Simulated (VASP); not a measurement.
# AlN in VASP: notebook

AlN is run at these levels: PBE, HSE06; tasks: relaxation of the atoms, single point.

All numbers are computed with VASP 6.6.1; they aren't measurements. Logs are shortened: lines on timing, memory, paths and dates and some standing lists are left out, and cuts for length are marked.

## 1. The cell of the first run

The structure is hexagonal, space group P6_3mc (No. 186). The conventional cell has a = 3.130 Å, b = 3.130 Å, c = 5.017 Å, α = 90.00°, β = 90.00°, γ = 120.00°. Within 2.5 Å of Al (site symmetry 3m) lie 4 N at 1.90 to 1.91 Å. Within 2.5 Å of N (site symmetry 3m) lie 4 Al at 1.90 to 1.91 Å.

## 2. Relaxation of the atoms, PBE

File INCAR:

```
SYSTEM = AlN
PREC     = Accurate       ! precision mode
ENCUT    = 520            ! plane-wave cutoff, eV
EDIFF    = 1E-6           ! SCF threshold, eV
ISMEAR   = 0              ! smearing method
SIGMA    = 0.01           ! smearing width, eV
LREAL    = Auto         
LASPH    = .TRUE.         ! aspherical terms in the spheres
NELM     = 100            ! most SCF steps
ALGO     = Normal         ! electronic algorithm
ISIF     = 2              ! what is computed and relaxed
LWAVE    = .FALSE.        ! write WAVECAR
LCHARG   = .FALSE.        ! write CHGCAR
GGA      = PE             ! functional
IBRION   = 2              ! ionic algorithm
NSW      = 100            ! ionic steps
EDIFFG   = -0.03          ! ionic threshold
ISYM     = 0            
LUSENCCL = .FALSE.
```

File KPOINTS:

```
Automatic mesh
0
Gamma
  1 1 2
  0.25 0.25 0.25
```

File POSCAR:

```
AlN
1.0
    9.3892708700      0.0000000900      0.0000000000
   -4.6946355100      8.1313470500      0.0000000000
    0.0000000000      0.0000000000      5.0174032950
Al N
18 18
Direct
    0.2222222233      0.1111111100      0.4992353700
    0.1111111100      0.2222222233      0.9992353700
    0.2222222233      0.4444444433      0.4992353700
    0.1111111100      0.5555555567      0.9992353700
    0.2222222233      0.7777777767      0.4992353700
    0.1111111100      0.8888888900      0.9992353700
    0.5555555567      0.1111111100      0.4992353700
    0.4444444433      0.2222222233      0.9992353700
    0.5555555567      0.4444444433      0.4992353700
    0.4444444433      0.5555555567      0.9992353700
    0.5555555567      0.7777777767      0.4992353700
    0.4444444433      0.8888888900      0.9992353700
    0.8888888900      0.1111111100      0.4992353700
    0.7777777767      0.2222222233      0.9992353700
    0.8888888900      0.4444444433      0.4992353700
    0.7777777767      0.5555555567      0.9992353700
    0.8888888900      0.7777777767      0.4992353700
    0.7777777767      0.8888888900      0.9992353700
    0.2222222233      0.1111111100      0.8807646300
    0.1111111100      0.2222222233      0.3807646300
    0.2222222233      0.4444444433      0.8807646300
    0.1111111100      0.5555555567      0.3807646300
    0.2222222233      0.7777777767      0.8807646300
    0.1111111100      0.8888888900      0.3807646300
    0.5555555567      0.1111111100      0.8807646300
    0.4444444433      0.2222222233      0.3807646300
    0.5555555567      0.4444444433      0.8807646300
    0.4444444433      0.5555555567      0.3807646300
    0.5555555567      0.7777777767      0.8807646300
    0.4444444433      0.8888888900      0.3807646300
    0.8888888900      0.1111111100      0.8807646300
    0.7777777767      0.2222222233      0.3807646300
    0.8888888900      0.4444444433      0.8807646300
    0.7777777767      0.5555555567      0.3807646300
    0.8888888900      0.7777777767      0.8807646300
    0.7777777767      0.8888888900      0.3807646300
```

Potentials or basis: VASP PAW PBE potentials, release 64 (Al, N).

Started as:

```bash
cat potpaw_PBE.64/Al/POTCAR potpaw_PBE.64/N/POTCAR > POTCAR
mpirun -np 1 vasp_std > vasp.out
```

OUTCAR:

```text
SYSTEM = AlN
   PREC = Accurate
   ENCUT = 520
   EDIFF = 1E-6
   ISMEAR = 0
   LREAL = Auto
   LASPH = .TRUE.
   NELM = 100
   ISIF = 2
   GGA = PE
   IBRION = 2
   NSW = 100
   EDIFFG = -0.03
   ISYM = 0

 ion  position               nearest neighbor table
   1  0.222  0.111  0.499-  24 1.90  26 1.90  20 1.90  19 1.91   6 3.09   6 3.09   8 3.09   8 3.09
                             2 3.09   2 3.09   3 3.13   5 3.13  13 3.13  17 3.13   9 3.13   7 3.13
   2  0.111  0.222  0.999-  21 1.90  31 1.90  19 1.90  20 1.91   3 3.09   3 3.09  13 3.09  13 3.09
                             1 3.09   1 3.09   6 3.13   8 3.13  14 3.13   4 3.13  18 3.13  10 3.13
   3  0.222  0.444  0.499-  20 1.90  28 1.90  22 1.90  21 1.91   2 3.09   2 3.09  10 3.09  10 3.09
                             4 3.09   4 3.09   1 3.13  15 3.13   5 3.13  13 3.13   9 3.13  11 3.13
   4  0.111  0.556  0.999-  23 1.90  33 1.90  21 1.90  22 1.91   5 3.09   5 3.09  15 3.09  15 3.09
                             3 3.09   3 3.09   6 3.13  10 3.13  16 3.13   2 3.13  12 3.13  14 3.13
   5  0.222  0.778  0.499-  22 1.90  30 1.90  24 1.90  23 1.91   4 3.09   4 3.09  12 3.09  12 3.09
                             6 3.09   6 3.09   1 3.13  17 3.13   3 3.13  15 3.13   7 3.13  11 3.13
   6  0.111  0.889  0.999-  19 1.90  35 1.90  23 1.90  24 1.91   1 3.09   1 3.09  17 3.09  17 3.09
                             5 3.09   5 3.09   4 3.13   2 3.13  12 3.13  18 3.13  16 3.13   8 3.13
   7  0.556  0.111  0.499-  30 1.90  32 1.90  26 1.90  25 1.91  12 3.09  12 3.09  14 3.09  14 3.09
                             8 3.09   8 3.09   9 3.13  11 3.13  13 3.13  15 3.13   5 3.13   1 3.13
   8  0.444  0.222  0.999-  27 1.90  19 1.90  25 1.90  26 1.91   9 3.09   9 3.09   1 3.09   1 3.09
                             7 3.09   7 3.09  12 3.13   2 3.13  10 3.13   6 3.13  14 3.13  16 3.13
   9  0.556  0.444  0.499-  26 1.90  34 1.90  28 1.90  27 1.91   8 3.09   8 3.09  16 3.09  16 3.09
                            10 3.09  10 3.09   7 3.13  15 3.13  11 3.13  17 3.13   1 3.13   3 3.13
  10  0.444  0.556  0.999-  29 1.90  21 1.90  27 1.90  28 1.91  11 3.09  11 3.09   3 3.09   3 3.09
                             9 3.09   9 3.09  12 3.13   4 3.13   8 3.13  18 3.13   2 3.13  16 3.13
  11  0.556  0.778  0.499-  28 1.90  36 1.90  30 1.90  29 1.91  10 3.09  10 3.09  18 3.09  18 3.09
                            12 3.09  12 3.09   7 3.13  17 3.13   9 3.13  13 3.13   5 3.13   3 3.13
[... 15 lines left out ...]
  20  0.111  0.222  0.381-   3 1.90  13 1.90   1 1.90   2 1.91
  21  0.222  0.444  0.881-   2 1.90  10 1.90   4 1.90   3 1.91
  22  0.111  0.556  0.381-   5 1.90  15 1.90   3 1.90   4 1.91
  23  0.222  0.778  0.881-   4 1.90  12 1.90   6 1.90   5 1.91
  24  0.111  0.889  0.381-   1 1.90  17 1.90   5 1.90   6 1.91
[... 10 lines left out ...]
  35  0.889  0.778  0.881-  16 1.90   6 1.90  18 1.90  17 1.91
  36  0.778  0.889  0.381-  13 1.90  11 1.90  17 1.90  18 1.91

IMPORTANT INFORMATION: All symmetrisations will be switched off!
NOSYMM: (Re-)initialisation of all symmetry stuff for point group C_1.

----------------------------------------------------------------------------------------

                                     Primitive cell

  volume of cell :     383.0658

  direct lattice vectors                    reciprocal lattice vectors
     9.389270870  0.000000090  0.000000000     0.106504542  0.061490427 -0.000000000
    -4.694635510  8.131347050  0.000000000    -0.000000001  0.122980853  0.000000000
     0.000000000  0.000000000  5.017403295     0.000000000 -0.000000000  0.199306283

  length of vectors
     9.389270870  9.389270867  5.017403295     0.122980853  0.122980853  0.199306283

  position of ions in fractional coordinates (direct lattice)
     0.222222223  0.111111110  0.499235370
     0.111111110  0.222222223  0.999235370
     0.222222223  0.444444443  0.499235370
     0.111111110  0.555555557  0.999235370
     0.222222223  0.777777777  0.499235370
     0.111111110  0.888888890  0.999235370
[... 28 lines left out ...]
     0.888888890  0.777777777  0.880764630
     0.777777777  0.888888890  0.380764630

  ion indices of the primitive-cell ions
   primitive index   ion index
                 1           1
                 2           2
                 3           3
                 4           4
                 5           5
                 6           6
[... 28 lines left out ...]
                35          35
                36          36

----------------------------------------------------------------------------------------

 KPOINTS: Automatic mesh

Automatic generation of k-mesh.
 Grid dimensions read from file:
 generate k-points for:    1    1    2

 Generating k-lattice:

  Cartesian coordinates                     Fractional coordinates (reciprocal lattice)
     0.106504542  0.061490427 -0.000000000     1.000000000  0.000000000  0.000000000
    -0.000000001  0.122980853  0.000000000     0.000000000  1.000000000  0.000000000
     0.000000000 -0.000000000  0.099653141     0.000000000  0.000000000  0.500000000

  Length of vectors
     0.122980853  0.122980853  0.099653141

  Shift w.r.t. Gamma in fractional coordinates (k-lattice)
     0.250000000  0.250000000  0.250000000

 Subroutine IBZKPT returns following result:
 ===========================================

 Found     12 irreducible k-points:

 Following reciprocal coordinates:
            Coordinates               Weight
  0.250000  0.250000  0.125000      2.000000
 -0.250000  0.500000  0.125000      2.000000
  0.500000  0.250000  0.125000      2.000000
 -0.250000 -0.250000  0.125000      2.000000
  0.250000  0.500000  0.125000      2.000000
  0.500000 -0.250000  0.125000      2.000000
  0.250000  0.250000 -0.375000      2.000000
 -0.250000  0.500000 -0.375000      2.000000
  0.500000  0.250000 -0.375000      2.000000
 -0.250000 -0.250000 -0.375000      2.000000
  0.250000  0.500000 -0.375000      2.000000
  0.500000 -0.250000 -0.375000      2.000000
   k-points           NKPTS =     12   k-points in BZ     NKDIM =     12   number of bands    NBANDS=     91
   number of dos      NEDOS =    301   number of ions     NIONS =     36
   total plane-waves  NPLWV = 196000
   dimension x,y,z NGX =    70 NGY =   70 NGZ =   40
   dimension x,y,z NGXF=   140 NGYF=  140 NGZF=   80
   ions per type =              18  18
   NGX,Y,Z   is equivalent  to a cutoff of  12.39, 12.39, 13.25 a.u.
   NGXF,Y,Z  is equivalent  to a cutoff of  24.79, 24.79, 26.51 a.u.
 SYSTEM =  AlN
   PREC   = accura    normal or accurate (medium, high low for compatibility)
   ISTART =      0    job   : 0-new  1-cont  2-samecut
   ICHARG =      2    charge: 1-file 2-atom 10-const
   ISPIN  =      1    spin polarized calculation?
   LNONCOLLINEAR =      F non collinear calculations
   LSORBIT =      F    spin-orbit coupling
   LASPH  =      T    aspherical Exc in radial PAW
   ENCUT  =  520.0 eV  38.22 Ry    6.18 a.u.  17.46 17.46  9.33*2*pi/ulx,y,z
   NELM   =    100;   NELMIN=  2; NELMDL= -5     # of ELM steps
   EDIFF  = 0.1E-05   stopping-criterion for ELM
   LREAL  =      T    real-space projection
   EDIFFG = -.3E-01   stopping-criterion for IOM
   NSW    =    100    number of steps for IOM
   IBRION =      2    ionic relax: 0-MD 1-quasi-New 2-CG
   NFREE  =      1    steps in history (QN), initial steepest desc. (CG)
   ISIF   =      2    stress and relaxation
   ISYM   =      0    0-nonsym 1-usesym 2-fastsym
   POTIM  = 0.5000    time-step for ionic-motion
   TEBEG  =    0.0;   TEEND  =   0.0 temperature during run
   PSTRESS=    0.0 pullay stress
   NELECT =     144.0000    total number of electrons
   NUPDOWN=      -1.0000    fix difference up-down
   EMIN   =  10.00;   EMAX   =-10.00  energy-range for DOS
   EFERMI =   0.00;   METHOD = LEGACY
   ISMEAR =     0;   SIGMA  =   0.01  broadening in eV -4-tet -1-fermi 0-gaus
   EFERMI_NEDOS =   21; number of points for ismear=-14 and -15
   IALGO  =     38    algorithm
   IMIX   =      4    mixing-type and parameters
     AMIX     =   0.40;   BMIX     =  1.00
     AMIX_MAG =   1.60;   BMIX_MAG =  1.00
  volume/ion in A,a.u.               =      10.64        71.81
  Fermi-wavevector in a.u.,A,eV,Ry     =   1.181511  2.232733 18.993310  1.395969
  Thomas-Fermi vector in A             =   2.317783
   LORBIT       =      0    0 simple, 1 ext, 2 COOP (PROOUT), +10 PAW based schemes
   GGA     = PE    functional components
   LHFCALC =     F    Hartree Fock is set to
   AEXX    =    0.0000 exact exchange contribution
   IVDW    =     0    specifies the selected vdW correction
   LEPSILON=     F    determine dielectric tensor
   LRPA    =     F    only Hartree local field effects (RPA)
 conjugate gradient relaxation of ions
 non-spin polarized calculation
 Gauss-broadening in eV      SIGMA  =   0.01
  energy-cutoff  :      520.00
  volume of cell :      383.07
 maximum number of plane-waves:     10319
 NGX is ok and might be reduce to    70

 number of electron     143.9999984 magnetization

 Free energy of the ion-electron system (eV)
  ---------------------------------------------------
  ext. energy  EPLUGINS =         0.00000000
  ---------------------------------------------------
  free energy    TOTEN  =      -268.56858929 eV

  energy without entropy =     -268.56858929  energy(sigma->0) =     -268.56858929

 E-fermi :   5.8160     XC(G=0): -10.8331

 val. band max:        5.7299629547   @ k =   0.5000  -0.2500   0.1250
 cond. band min:      11.1647948544   @ k =   0.2500   0.5000  -0.3750
 fundamental gap:      5.4348318997
 Fermi energy:         5.8159529299

 k-point     1 :       0.2500    0.2500    0.1250
  band No.  band energies     occupation
      1      -8.8033      2.00000
      2      -8.4835      2.00000
      3      -8.4835      2.00000
      4      -7.6717      2.00000
      5      -7.6717      2.00000
      6      -7.2624      2.00000
[... 1033 lines left out ...]
     83      12.3726      0.00000
     84      12.5828      0.00000
 [bands above 84 left out]

------------------------ aborting loop because EDIFF is reached ----------------------------------------

  FORCE on cell =-STRESS in cart. coord.  units (eV):
  Direction    XX          YY          ZZ          XY          YZ          ZX
  --------------------------------------------------------------------------------------
  -------------------------------------------------------------------------------------
  Total       -1.1075144     -1.1074867      0.5248999      0.0000197     -0.0000019      0.0000027
  in kB       -4.6321925     -4.6320766      2.1954001      0.0000822     -0.0000081      0.0000111
  external PRESSURE =      -2.3562897 kB  Pullay stress =       0.0000000 kB

 VOLUME and BASIS-vectors are now :
 -----------------------------------------------------------------------------
  energy-cutoff  :      520.00
  volume of cell :      383.07
      direct lattice vectors                 reciprocal lattice vectors
     9.389270870  0.000000090  0.000000000     0.106504542  0.061490427 -0.000000000
    -4.694635510  8.131347050  0.000000000    -0.000000001  0.122980853  0.000000000
     0.000000000  0.000000000  5.017403295     0.000000000 -0.000000000  0.199306283

 POSITION                                       TOTAL-FORCE (eV/Angst)
 -----------------------------------------------------------------------------------
      1.56488      0.90348      2.50487         0.002517      0.001468      0.021313
     -0.00000      1.80697      5.01357         0.000067      0.002976      0.021214
     -0.00000      3.61393      2.50487         0.000028      0.002530      0.022469
     -1.56488      4.51742      5.01357        -0.000974     -0.000577      0.022478
     -1.56488      6.32438      2.50487         0.002241     -0.001232      0.022450
     -3.12976      7.22786      5.01357         0.002590     -0.001433      0.021205
[... 28 lines left out ...]
      4.69464      6.32438      4.41915         0.000001     -0.000211     -0.021939
      3.12976      7.22786      1.91045        -0.000194     -0.000115     -0.021936
 -----------------------------------------------------------------------------------
    total drift:                               -0.000012      0.000003      0.010922

  FREE ENERGIE OF THE ION-ELECTRON SYSTEM (eV)
  ---------------------------------------------------
  free  energy   TOTEN  =      -268.5685892862 eV

  energy  without entropy=     -268.5685892862  energy(sigma->0) =     -268.56858929

 reached required accuracy - stopping structural energy minimisation
```

Wall time 2.3 min (1 × NVIDIA H100 80GB with 1 thread of AMD EPYC 7R13 (Zen 3), shared host); peak memory 1.5 GiB.

Results:

```yaml
Free_energy: -268.5686 eV
Pressure_after_relaxing: -0.2 GPa
Largest_force_after_relaxing: 0.023 eV/Å
Band_gap_on_the_k_mesh: 5.43 eV
```

Forces in eV/Å, atoms in the order of the input:
```
Al   0.003  0.001  0.021
Al   0.000  0.003  0.021
Al   0.000  0.003  0.022
Al  -0.001 -0.001  0.022
Al   0.002 -0.001  0.022
Al   0.003 -0.001  0.021
Al   0.000 -0.001  0.023
Al   0.002  0.001  0.022
Al  -0.001  0.001  0.022
Al   0.001 -0.001  0.023
Al  -0.002 -0.001  0.022
Al   0.000  0.001  0.023
Al  -0.003  0.001  0.021
Al  -0.002  0.001  0.022
Al   0.001  0.001  0.023
Al   0.000 -0.003  0.022
Al   0.000 -0.003  0.021
Al  -0.003 -0.002  0.021
N    0.000  0.000 -0.022
N    0.000  0.000 -0.022
N    0.000  0.000 -0.022
N    0.000  0.000 -0.022
N    0.000  0.000 -0.022
N    0.000  0.000 -0.022
N    0.000  0.000 -0.022
N    0.000  0.000 -0.022
N    0.000  0.000 -0.022
N    0.000  0.000 -0.022
N    0.000  0.000 -0.022
N    0.000  0.000 -0.022
N    0.000  0.000 -0.022
N    0.000  0.000 -0.022
N    0.000  0.000 -0.022
N    0.000  0.000 -0.022
N    0.000  0.000 -0.022
N    0.000  0.000 -0.022
```

Final structure:
```cif
data_structure
_symmetry_space_group_name_H-M 'P 1'
_symmetry_Int_Tables_number 1
_cell_length_a 9.3893
_cell_length_b 9.3893
_cell_length_c 5.0174
_cell_angle_alpha 90.000
_cell_angle_beta 90.000
_cell_angle_gamma 120.000
_cell_volume 383.07
loop_
_atom_site_label
_atom_site_type_symbol
_atom_site_fract_x
_atom_site_fract_y
_atom_site_fract_z
_atom_site_occupancy
Al1 Al 0.22222 0.11111 0.49924 1
Al2 Al 0.11111 0.22222 0.99924 1
Al3 Al 0.22222 0.44444 0.49924 1
Al4 Al 0.11111 0.55556 0.99924 1
Al5 Al 0.22222 0.77778 0.49924 1
Al6 Al 0.11111 0.88889 0.99924 1
Al7 Al 0.55556 0.11111 0.49924 1
Al8 Al 0.44444 0.22222 0.99924 1
Al9 Al 0.55556 0.44444 0.49924 1
Al10 Al 0.44444 0.55556 0.99924 1
Al11 Al 0.55556 0.77778 0.49924 1
Al12 Al 0.44444 0.88889 0.99924 1
Al13 Al 0.88889 0.11111 0.49924 1
Al14 Al 0.77778 0.22222 0.99924 1
Al15 Al 0.88889 0.44444 0.49924 1
Al16 Al 0.77778 0.55556 0.99924 1
Al17 Al 0.88889 0.77778 0.49924 1
Al18 Al 0.77778 0.88889 0.99924 1
N1 N 0.22222 0.11111 0.88076 1
N2 N 0.11111 0.22222 0.38076 1
N3 N 0.22222 0.44444 0.88076 1
N4 N 0.11111 0.55556 0.38076 1
N5 N 0.22222 0.77778 0.88076 1
N6 N 0.11111 0.88889 0.38076 1
N7 N 0.55556 0.11111 0.88076 1
N8 N 0.44444 0.22222 0.38076 1
N9 N 0.55556 0.44444 0.88076 1
N10 N 0.44444 0.55556 0.38076 1
N11 N 0.55556 0.77778 0.88076 1
N12 N 0.44444 0.88889 0.38076 1
N13 N 0.88889 0.11111 0.88076 1
N14 N 0.77778 0.22222 0.38076 1
N15 N 0.88889 0.44444 0.88076 1
N16 N 0.77778 0.55556 0.38076 1
N17 N 0.88889 0.77778 0.88076 1
N18 N 0.77778 0.88889 0.38076 1
```

Levels at points of the mesh, in eV from the valence-band top:
```csv
k point,band 69,band 70,band 71,band 72,band 73,band 74,band 75,band 76
"(0.25, 0.25, 0.12)",-0.15,-0.12,-0.12,0.00,5.49,5.75,5.79,5.79
```

Caveat: the relaxation stopped at its first step, so nothing moved; a shifted mesh leaves out Γ, where band edges can lie.

(Part 1 of 2 ends here.)
